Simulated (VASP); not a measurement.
# LiNbO3 (P1) in VASP: notebook, part 2 of 2

VASP 6.6.1. The steps go on from the part before.

### 3 Single point, LDA (atom 5 (O) moved -0.200 Å along Cartesian [1 1 0])

The input, INCAR:

```
SYSTEM = LiNbO3
PREC = Accurate ; ENCUT = 520
EDIFF = 1E-6 ; ISMEAR = 0
SIGMA = 0.05 ; LREAL = .FALSE.
LASPH = .TRUE. ; NELM = 80
ALGO = Normal ; ISIF = 2
LWAVE = .FALSE. ; LCHARG = .TRUE.
LELF = .TRUE. ; LVHAR = .TRUE.
NBANDS = 45
```

The input, KPOINTS:

```
Automatic mesh
0
G
  6 6 6
  0 0 0
```

The input, POSCAR:

```
LiNbO3
1.0
    2.5620337041      1.4791908488      4.5184286557
   -2.5620337041      1.4791908488      4.5184286557
    0.0000000000     -2.9583816974      4.5184286558
Li Nb O
2 2 6
Direct
    0.2500000000      0.2500000000      0.2500000000
    0.7500000000      0.7500000000      0.7500000000
    0.0000000000      0.0000000000      0.0000000000
    0.5000000000      0.5000000000      0.5000000000
    0.0819001842      0.3862307354      0.7818690804
    0.7500000000      0.1254341576      0.3745658424
    0.3745658424      0.7500000000      0.1254341576
    0.8745658424      0.6254341576      0.2500000000
    0.2500000000      0.8745658424      0.6254341576
    0.6254341576      0.2500000000      0.8745658424
```

Potentials or basis: VASP PAW LDA potentials, release 64 (Li_sv, Nb_sv, O).

Run with:

```bash
$ cat potpaw_LDA.64/Li_sv/POTCAR potpaw_LDA.64/Nb_sv/POTCAR potpaw_LDA.64/O/POTCAR > POTCAR
$ mpirun -np 1 vasp_std > vasp.out
```

OUTCAR:

```text
SYSTEM = LiNbO3
   PREC = Accurate
   ENCUT = 520
   EDIFF = 1E-6
   ISMEAR = 0
   LREAL = .FALSE.
   LASPH = .TRUE.
   NELM = 80
   ISIF = 2

 ion  position               nearest neighbor table
   1  0.250  0.250  0.250-   9 1.92  10 1.92   8 1.92
   2  0.750  0.750  0.750-   5 1.79   6 1.92   7 1.92
   3  0.000  0.000  0.000-   5 1.92   8 1.97   7 1.97  10 1.97   9 1.97   6 1.97
   4  0.500  0.500  0.500-   8 1.97   6 1.97   9 1.97   7 1.97  10 1.97   5 2.12
   5  0.082  0.386  0.782-   2 1.79   3 1.92   4 2.12
   6  0.750  0.125  0.375-   2 1.92   4 1.97   3 1.97
   7  0.375  0.750  0.125-   2 1.92   3 1.97   4 1.97
   8  0.875  0.625  0.250-   1 1.92   3 1.97   4 1.97
   9  0.250  0.875  0.625-   1 1.92   4 1.97   3 1.97
  10  0.625  0.250  0.875-   1 1.92   3 1.97   4 1.97

  LATTYP: Found a trigonal (rhomboedric) cell.
 ALAT       =     5.4007610376
 COS(alpha) =     0.5499199643

  Lattice vectors:

 A1 = (   2.5620337041,   1.4791908488,   4.5184286557)
 A2 = (  -2.5620337041,   1.4791908488,   4.5184286557)
 A3 = (   0.0000000000,  -2.9583816974,   4.5184286558)

Analysis of symmetry for initial positions (statically):
=====================================================================
 Subroutine PRICEL returns:
 Original cell was already a primitive cell.

 Routine SETGRP: Setting up the symmetry group for a
 trigonal (rhombohedral) supercell.

 Subroutine GETGRP returns: Found  1 space group operations
 (whereof  1 operations were pure point group operations)
 out of a pool of 12 trial point group operations.

The static configuration has the point symmetry C_1 .

Analysis of symmetry for dynamics (positions and initial velocities):
=====================================================================
 Subroutine PRICEL returns:
 Original cell was already a primitive cell.

 Routine SETGRP: Setting up the symmetry group for a
 trigonal (rhombohedral) supercell.

[... 146 lines left out ...]
   LHFCALC =     F    Hartree Fock is set to
   AEXX    =    0.0000 exact exchange contribution
   IVDW    =     0    specifies the selected vdW correction
   LEPSILON=     F    determine dielectric tensor
   LRPA    =     F    only Hartree local field effects (RPA)
 non-spin polarized calculation
 Gauss-broadening in eV      SIGMA  =   0.05
  energy-cutoff  :      520.00
  volume of cell :      102.74
 maximum number of plane-waves:      2804
   NGX = 21   NGY = 21   NGZ = 21

 number of electron      67.9999986 magnetization

 Free energy of the ion-electron system (eV)
  ---------------------------------------------------
  ext. energy  EPLUGINS =         0.00000000
  ---------------------------------------------------
  free energy    TOTEN  =       -87.14032967 eV

  energy without entropy =      -87.14032967  energy(sigma->0) =      -87.14032967

 E-fermi :   4.1424     XC(G=0): -11.5134

 val. band max:        3.8196731042   @ k =   0.0000   0.0000   0.0000
 cond. band min:       6.3422993530   @ k =   0.5000   0.5000   0.0000
 fundamental gap:      2.5226262488
 Fermi energy:         4.1424340121

 k-point     1 :       0.0000    0.0000    0.0000
  band No.  band energies     occupation
      1     -50.3258      2.00000
      2     -50.0912      2.00000
      3     -37.8107      2.00000
      4     -37.5072      2.00000
      5     -26.7438      2.00000
      6     -26.7257      2.00000
[... 1141 lines left out ...]
     44      13.4275      0.00000
     45      13.9718      0.00000

 [... further k-points ...]

------------------------ aborting loop because EDIFF is reached ----------------------------------------

  FORCE on cell =-STRESS in cart. coord.  units (eV):
  Direction    XX          YY          ZZ          XY          YZ          ZX
  --------------------------------------------------------------------------------------
  -------------------------------------------------------------------------------------
  Total       -0.2487336     -0.8333767     -0.3944243     -0.6206987     -0.6249807     -0.3313501
  in kB       -3.8787988    -12.9958358     -6.1507272     -9.6792940     -9.7460685     -5.1671367
  external PRESSURE =      -7.6751206 kB  Pullay stress =       0.0000000 kB

 VOLUME and BASIS-vectors are now :
 -----------------------------------------------------------------------------
  energy-cutoff  :      520.00
  volume of cell :      102.74
      direct lattice vectors                 reciprocal lattice vectors
     2.562033704  1.479190849  4.518428656     0.195157464  0.112674214  0.073771959
    -2.562033704  1.479190849  4.518428656    -0.195157464  0.112674214  0.073771959
     0.000000000 -2.958381697  4.518428656     0.000000000 -0.225348429  0.073771959

 POSITION                                       TOTAL-FORCE (eV/Angst)
 -----------------------------------------------------------------------------------
      0.00000      0.00000      3.38882        -0.013155      0.026182     -0.077389
      0.00000      0.00000     10.16646        -0.423926     -0.011241     -0.001860
      0.00000      0.00000      0.00000        -0.120823      0.326304      0.221543
      0.00000      0.00000      6.77764         0.117716     -0.282608     -0.028224
     -0.77971     -1.62061      5.64804         1.305242      1.570511      0.735379
      1.60016      0.18683      5.64804        -0.504106     -0.663721      0.177905
     -0.96187      1.29237      5.64804         0.114412     -0.296209      0.068088
      0.63828      1.47919      7.90725        -0.225379     -0.761883     -0.434725
     -1.60016     -0.18683      7.90725         0.080997      0.084586     -0.059539
      0.96187     -1.29237      7.90725        -0.330977      0.008079     -0.601181
 -----------------------------------------------------------------------------------
    total drift:                               -0.000757      0.000037      0.000030

  FREE ENERGIE OF THE ION-ELECTRON SYSTEM (eV)
  ---------------------------------------------------
  free  energy   TOTEN  =       -87.1403296709 eV

  energy  without entropy=      -87.1403296709  energy(sigma->0) =      -87.14032967
```

OSZICAR:

```text
N       E                     dE             d eps       ncg     rms          rms(c)
DAV:   1     0.761534364713E+03    0.76153E+03   -0.36289E+04 10080   0.160E+03
DAV:   2    -0.320700422702E+02   -0.79360E+03   -0.76389E+03 13080   0.578E+02
DAV:   3    -0.100439378032E+03   -0.68369E+02   -0.67904E+02 16928   0.158E+02
DAV:   4    -0.105199286497E+03   -0.47599E+01   -0.47430E+01 18248   0.314E+01
DAV:   5    -0.105547475781E+03   -0.34819E+00   -0.34806E+00 14947   0.754E+00    0.270E+01
DAV:   6    -0.873932554579E+02    0.18154E+02   -0.80662E+01 15280   0.539E+01    0.916E+00
DAV:   7    -0.872477533856E+02    0.14550E+00   -0.78710E+00 17632   0.157E+01    0.549E+00
DAV:   8    -0.871410168968E+02    0.10674E+00   -0.66304E-01 15712   0.559E+00    0.164E+00
DAV:   9    -0.871403735569E+02    0.64334E-03   -0.87217E-02 16182   0.225E+00    0.902E-01
DAV:  10    -0.871400113566E+02    0.36220E-03   -0.16089E-02 15712   0.950E-01    0.210E-01
DAV:  11    -0.871403245968E+02   -0.31324E-03   -0.17484E-03 15790   0.271E-01    0.441E-02
DAV:  12    -0.871403301111E+02   -0.55143E-05   -0.17279E-04 15728   0.883E-02    0.209E-02
DAV:  13    -0.871403292667E+02    0.84447E-06   -0.18785E-05 17368   0.352E-02    0.125E-02
DAV:  14    -0.871403296709E+02   -0.40421E-06   -0.37613E-06 10136   0.158E-02
   1 F= -.87140330E+02 E0= -.87140330E+02  d E =-.106743E-21
```

It took 9.4 min on 1 thread of Intel Xeon Platinum 8259CL at 2.50GHz (Skylake/Cascade Lake), shared host; peak memory 0.48 GiB.

Results:

```
Free energy            : -87.1403 eV
Largest force          : 2.170 eV/Å
Band gap on the k mesh : 2.52 eV (least direct gap 2.57 eV)
```

Forces on the atoms (eV/Å):
```
Li  -0.013  0.026 -0.077
Li  -0.424 -0.011 -0.002
Nb  -0.121  0.326  0.222
Nb   0.118 -0.283 -0.028
O    1.305  1.571  0.735
O   -0.504 -0.664  0.178
O    0.114 -0.296  0.068
O   -0.225 -0.762 -0.435
O    0.081  0.085 -0.060
O   -0.331  0.008 -0.601
```

Levels at points of the mesh, in eV from the valence-band top:
```tsv
k point	band 31	band 32	band 33	band 34	band 35	band 36	band 37	band 38
(0.00, 0.00, 0.00)	-0.35	-0.29	-0.18	0.00	2.57	2.70	2.78	4.71
(0.50, 0.00, 0.00)	-0.39	-0.35	-0.28	-0.20	3.90	4.16	4.22	4.28
(0.00, 0.50, 0.00)	-0.40	-0.37	-0.33	-0.14	3.92	4.11	4.21	4.28
(0.00, 0.00, 0.50)	-0.36	-0.34	-0.29	-0.22	3.91	4.00	4.31	4.40
(0.50, 0.50, 0.00)	-0.87	-0.52	-0.38	-0.34	2.52	3.52	3.82	4.44
(0.50, 0.00, 0.50)	-0.98	-0.53	-0.46	-0.28	2.60	3.62	3.91	4.33
(0.00, 0.50, 0.50)	-0.98	-0.54	-0.44	-0.27	2.58	3.42	4.06	4.50
(0.50, 0.50, 0.50)	-0.44	-0.41	-0.36	-0.24	3.97	4.24	4.36	4.46
```

Caveat: the cell differs from its parent crystal (atom 5 (O) moved -0.200 Å along Cartesian [1 1 0]); the cutoff is under 1.25 times the usual one of these potentials, so pressure, stress and relaxed cells hold a basis-set (Pulay) error; forces of over 1 eV/Å act on the atoms, so gaps and moduli don't describe the material at rest. A k mesh can miss the band edges.
